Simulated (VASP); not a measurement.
# WSe2 in VASP: notebook

The runs below take WSe2 through single point, relaxation of cell and atoms, with PBEsol, PBE, LDA.

All numbers are computed with VASP 6.6.1; they aren't measurements. Logs are shortened: lines on timing, memory, paths and dates and some standing lists are left out, and cuts for length are marked.

**1. The cell of the first run**

The cell holds a slab with vacuum, 3 atoms: a = 3.224 Å, b = 3.224 Å, c = 30.722 Å, α = 90.00°, β = 90.00°, γ = 120.00°.

**2. Single point, PBEsol**

File INCAR:

```
SYSTEM = WSe2
PREC = Accurate
ENCUT = 520
EDIFF = 1E-6
ISMEAR = -1
SIGMA = 0.02
LREAL = .FALSE.
LASPH = .TRUE.
NELM = 100
ALGO = Normal
ISIF = 2
LWAVE = .FALSE.
LCHARG = .FALSE.
LDIPOL = .TRUE.
IDIPOL = 3
DIPOL = 0.5 0.5 0.293
GGA = PS
NBANDS = 20
```

File KPOINTS:

```
Automatic mesh
0
G
  12 12 1
  0 0 0
```

File POSCAR:

```
WSe2
1.0
    3.2240730119      0.0000000000      0.0000000000
   -1.6120365059      2.7921291320      0.0000000000
    0.0000000000      0.0000000000     30.7219297216
W Se
1 2
Direct
    0.0000000000      0.0000000000      0.2929503479
    0.3333333333      0.6666666667      0.3492708815
    0.6666666667      0.3333333333      0.2366298143
```

Potentials or basis: VASP PAW PBE potentials, release 64 (W_sv, Se).

Run with:

```console
$ cat potpaw_PBE.64/W_sv/POTCAR potpaw_PBE.64/Se/POTCAR > POTCAR
$ mpirun -np 1 vasp_std > vasp.out
```

OUTCAR:

```text
SYSTEM = WSe2
   PREC = Accurate
   ENCUT = 520
   EDIFF = 1E-6
   ISMEAR = -1
   LREAL = .FALSE.
   LASPH = .TRUE.
   NELM = 100
   ISIF = 2
   GGA = PS

 ion  position               nearest neighbor table
   1  0.000  0.000  0.293-   2 2.54   3 2.54   2 2.54   3 2.54   2 2.54   3 2.54
   2  0.333  0.667  0.349-   1 2.54   1 2.54   1 2.54
   3  0.667  0.333  0.237-   1 2.54   1 2.54   1 2.54

  LATTYP: Found a hexagonal cell.
 ALAT       =     3.2240730119
 C/A-ratio  =     9.5289187336

  Lattice vectors:

 A1 = (   3.2240730119,   0.0000000000,   0.0000000000)
 A2 = (  -1.6120365059,   2.7921291320,   0.0000000000)
 A3 = (   0.0000000000,   0.0000000000,  30.7219297216)

Analysis of symmetry for initial positions (statically):
=====================================================================
 Subroutine PRICEL returns:
 Original cell was already a primitive cell.

 Routine SETGRP: Setting up the symmetry group for a
 hexagonal supercell.

 Subroutine GETGRP returns: Found 12 space group operations
 (whereof  6 operations were pure point group operations)
 out of a pool of 24 trial point group operations.

The static configuration has the point symmetry C_3v.
 The point group associated with its full space group is D_3d.

Analysis of symmetry for dynamics (positions and initial velocities):
=====================================================================
 Subroutine PRICEL returns:
 Original cell was already a primitive cell.

 Routine SETGRP: Setting up the symmetry group for a
 hexagonal supercell.

 Subroutine GETGRP returns: Found 12 space group operations
 (whereof  6 operations were pure point group operations)
 out of a pool of 24 trial point group operations.

The dynamic configuration has the point symmetry C_3v.
 The point group associated with its full space group is D_3d.

 Subroutine INISYM returns: Found 12 space group operations
 (whereof  6 operations are pure point group operations),
 and found     1 'primitive' translations

----------------------------------------------------------------------------------------

                                     Primitive cell

  volume of cell :     276.5597

  direct lattice vectors                    reciprocal lattice vectors
     3.224073012  0.000000000  0.000000000     0.310166673  0.179074812  0.000000000
    -1.612036506  2.792129132  0.000000000     0.000000000  0.358149624  0.000000000
     0.000000000  0.000000000 30.721929722     0.000000000  0.000000000  0.032550039

  length of vectors
     3.224073012  3.224073012 30.721929722     0.358149624  0.358149624  0.032550039

  position of ions in fractional coordinates (direct lattice)
     0.000000000  0.000000000  0.292950348
     0.333333333  0.666666667  0.349270881
     0.666666667  0.333333333  0.236629814

  ion indices of the primitive-cell ions
   primitive index   ion index
                 1           1
                 2           2
                 3           3

----------------------------------------------------------------------------------------

 KPOINTS: Automatic mesh

Automatic generation of k-mesh.
 Grid dimensions read from file:
 generate k-points for:   12   12    1

 Generating k-lattice:

  Cartesian coordinates                     Fractional coordinates (reciprocal lattice)
     0.025847223  0.014922901  0.000000000     0.083333333  0.000000000  0.000000000
     0.000000000  0.029845802  0.000000000     0.000000000  0.083333333  0.000000000
     0.000000000  0.000000000  0.032550039     0.000000000  0.000000000  1.000000000

  Length of vectors
     0.029845802  0.029845802  0.032550039

  Shift w.r.t. Gamma in fractional coordinates (k-lattice)
     0.000000000  0.000000000  0.000000000

 Subroutine IBZKPT returns following result:
 ===========================================

 Found     19 irreducible k-points:

 Following reciprocal coordinates:
            Coordinates               Weight
  0.000000  0.000000  0.000000      1.000000
  0.083333 -0.000000  0.000000      6.000000
  0.166667 -0.000000  0.000000      6.000000
  0.250000 -0.000000  0.000000      6.000000
  0.333333 -0.000000  0.000000      6.000000
  0.416667 -0.000000  0.000000      6.000000
[... 11 lines left out ...]
  0.333333  0.250000  0.000000     12.000000
  0.333333  0.333333  0.000000      2.000000
   k-points           NKPTS =     19   k-points in BZ     NKDIM =     19   number of bands    NBANDS=     20
   number of dos      NEDOS =    301   number of ions     NIONS =      3
   total plane-waves  NPLWV = 138240
   dimension x,y,z NGX =    24 NGY =   24 NGZ =  240
   dimension x,y,z NGXF=    48 NGYF=   48 NGZF=  480
   ions per type =               1   2
   NGX,Y,Z   is equivalent  to a cutoff of  12.38, 12.38, 12.99 a.u.
   NGXF,Y,Z  is equivalent  to a cutoff of  24.75, 24.75, 25.97 a.u.
 SYSTEM =  WSe2
   PREC   = accura    normal or accurate (medium, high low for compatibility)
   ISTART =      0    job   : 0-new  1-cont  2-samecut
   ICHARG =      2    charge: 1-file 2-atom 10-const
   ISPIN  =      1    spin polarized calculation?
   LNONCOLLINEAR =      F non collinear calculations
   LSORBIT =      F    spin-orbit coupling
   LASPH  =      T    aspherical Exc in radial PAW
   ENCUT  =  520.0 eV  38.22 Ry    6.18 a.u.   5.99  5.99 57.12*2*pi/ulx,y,z
   NELM   =    100;   NELMIN=  2; NELMDL= -5     # of ELM steps
   EDIFF  = 0.1E-05   stopping-criterion for ELM
   LREAL  =      F    real-space projection
   EDIFFG = 0.1E-04   stopping-criterion for IOM
   NSW    =      0    number of steps for IOM
   IBRION =     -1    ionic relax: 0-MD 1-quasi-New 2-CG
   NFREE  =      0    steps in history (QN), initial steepest desc. (CG)
   ISIF   =      2    stress and relaxation
   ISYM   =      2    0-nonsym 1-usesym 2-fastsym
   POTIM  = 0.5000    time-step for ionic-motion
   TEBEG  =    0.0;   TEEND  =   0.0 temperature during run
   PSTRESS=    0.0 pullay stress
   NELECT =      26.0000    total number of electrons
   NUPDOWN=      -1.0000    fix difference up-down
   EMIN   =  10.00;   EMAX   =-10.00  energy-range for DOS
   EFERMI =   0.00;   METHOD = LEGACY
   ISMEAR =    -1;   SIGMA  =   0.02  broadening in eV -4-tet -1-fermi 0-gaus
   EFERMI_NEDOS =   21; number of points for ismear=-14 and -15
   IALGO  =     38    algorithm
   IMIX   =      4    mixing-type and parameters
     AMIX     =   0.40;   BMIX     =  1.00
     AMIX_MAG =   1.60;   BMIX_MAG =  1.00
  volume/ion in A,a.u.               =      92.19       622.11
  Fermi-wavevector in a.u.,A,eV,Ry     =   0.744394  1.406701  7.539298  0.554123
  Thomas-Fermi vector in A             =   1.839736
   LORBIT       =      0    0 simple, 1 ext, 2 COOP (PROOUT), +10 PAW based schemes
   GGA     = PS    functional components
   LHFCALC =     F    Hartree Fock is set to
   AEXX    =    0.0000 exact exchange contribution
   IVDW    =     0    specifies the selected vdW correction
   LEPSILON=     F    determine dielectric tensor
   LRPA    =     F    only Hartree local field effects (RPA)
 non-spin polarized calculation
  energy-cutoff  :      520.00
  volume of cell :      276.56
 maximum number of plane-waves:      7530
 NGX is ok and might be reduce to    24
   NGX = 11   NGY = 11   NGZ =115

 dipolmoment           0.000000      0.000000     -0.000006 electrons x Angstroem

 number of electron      26.0000004 magnetization

 dipolmoment           0.000000      0.000000      0.000002 electrons x Angstroem

 Free energy of the ion-electron system (eV)
  ---------------------------------------------------
  ext. energy  EPLUGINS =         0.00000000
  ---------------------------------------------------
  free energy    TOTEN  =       -22.46149003 eV

  energy without entropy =      -22.46009250  energy(sigma->0) =      -22.46079127

 E-fermi :  -1.9511     XC(G=0):  -2.7158

 val. band max:       -2.0432501326   @ k =   0.2500   0.2500   0.0000
 cond. band min:      -1.9350069881   @ k =   0.1667   0.1667   0.0000
 fundamental gap:      0.1082431445
 Fermi energy:        -1.9510816630

 k-point     1 :       0.0000    0.0000    0.0000
  band No.  band energies     occupation
      1     -76.7060      2.00000
      2     -40.9224      2.00000
      3     -40.8293      2.00000
      4     -40.8293      2.00000
      5     -17.6641      2.00000
      6     -16.5528      2.00000
[... 12 lines left out ...]
     19       2.0334      0.00000
     20       2.4666      0.00000

 k-point     2 :       0.0833   -0.0000    0.0000
  band No.  band energies     occupation
      1     -76.7050      2.00000
      2     -40.9187      2.00000
      3     -40.8488      2.00000
      4     -40.8339      2.00000
      5     -17.5471      2.00000
      6     -16.4959      2.00000
[... 12 lines left out ...]
     19       2.2062      0.00000
     20       2.6090      0.00000

 k-point     3 :       0.1667   -0.0000    0.0000
  band No.  band energies     occupation
      1     -76.7025      2.00000
      2     -40.9090      2.00000
      3     -40.9014      2.00000
      4     -40.8463      2.00000
      5     -17.2101      2.00000
      6     -16.3323      2.00000
[... 12 lines left out ...]
     19       2.6536      0.00000
     20       3.0171      0.00000

 k-point     4 :       0.2500   -0.0000    0.0000
  band No.  band energies     occupation
      1     -76.6990      2.00000
      2     -40.9731      2.00000
      3     -40.8950      2.00000
      4     -40.8633      2.00000
      5     -16.7012      2.00000
      6     -16.0817      2.00000
[... 314 lines left out ...]
 k-point    18 :       0.3333    0.2500    0.0000
  band No.  band energies     occupation
      1     -76.6909      2.00000
      2     -41.0623      2.00000
      3     -40.9812      2.00000
      4     -40.8625      2.00000
      5     -15.3045      2.00000
      6     -15.1175      2.00000
[... 12 lines left out ...]
     19       4.6875      0.00000
     20       5.5135      0.00000

 k-point    19 :       0.3333    0.3333    0.0000
  band No.  band energies     occupation
      1     -76.6904      2.00000
      2     -41.0277      2.00000
      3     -41.0277      2.00000
      4     -40.8607      2.00000
      5     -15.1320      2.00000
      6     -15.1320      2.00000
[... 12 lines left out ...]
     19       5.7547      0.00000
     20       5.7550      0.00000

------------------------ aborting loop because EDIFF is reached ----------------------------------------

 vacuum level on the upper side and lower side of the slab       (xc-potential included)        -0.007        -0.007

  FORCE on cell =-STRESS in cart. coord.  units (eV):
  Direction    XX          YY          ZZ          XY          YZ          ZX
  --------------------------------------------------------------------------------------
  -------------------------------------------------------------------------------------
  Total        0.1102238      0.1102238      0.1723050      0.0000000     -0.0000000      0.0000000
  in kB        0.6385531      0.6385531      0.9982046      0.0000000     -0.0000000      0.0000000
  external PRESSURE =       0.7584369 kB  Pullay stress =       0.0000000 kB

 VOLUME and BASIS-vectors are now :
 -----------------------------------------------------------------------------
  energy-cutoff  :      520.00
  volume of cell :      276.56
      direct lattice vectors                 reciprocal lattice vectors
     3.224073012  0.000000000  0.000000000     0.310166673  0.179074812  0.000000000
    -1.612036506  2.792129132  0.000000000     0.000000000  0.358149624  0.000000000
     0.000000000  0.000000000 30.721929722     0.000000000  0.000000000  0.032550039

 POSITION                                       TOTAL-FORCE (eV/Angst)
 -----------------------------------------------------------------------------------
      0.00000      0.00000      9.00000         0.000000      0.000000     -0.000000
     -0.00000      1.86142     10.73028        -0.000000     -0.000000      0.053260
      1.61204      0.93071      7.26972         0.000000      0.000000     -0.053260
 -----------------------------------------------------------------------------------
    total drift:                               -0.000000     -0.000000      0.000084

  FREE ENERGIE OF THE ION-ELECTRON SYSTEM (eV)
  ---------------------------------------------------
  free  energy   TOTEN  =       -22.4614900336 eV

  energy  without entropy=      -22.4600925027  energy(sigma->0) =      -22.46079127

 vacuum level on the upper side and lower side of the slab         2.417         2.417
```

It took 1.8 min on 1 thread of Intel Xeon 6975P-C (Granite Rapids), shared host; peak memory 0.41 GiB.

Results:

* Free energy: -22.4615 eV
* Largest force: 0.053 eV/Å
* Band gap on the k mesh: zero (band 13 reaches -1.60 eV, above the bottom of band 14 at -1.94 eV)

Forces in eV/Å, atoms in the order of the input:
```
W    0.000  0.000  0.000
Se   0.000  0.000  0.053
Se   0.000  0.000 -0.053
```

Caveat: the PAW data sets were made with another functional, which shifts forces and pressure a little; spin-orbit coupling is left out, which moves the levels of the heavy elements.

[end of part 1 of 2]
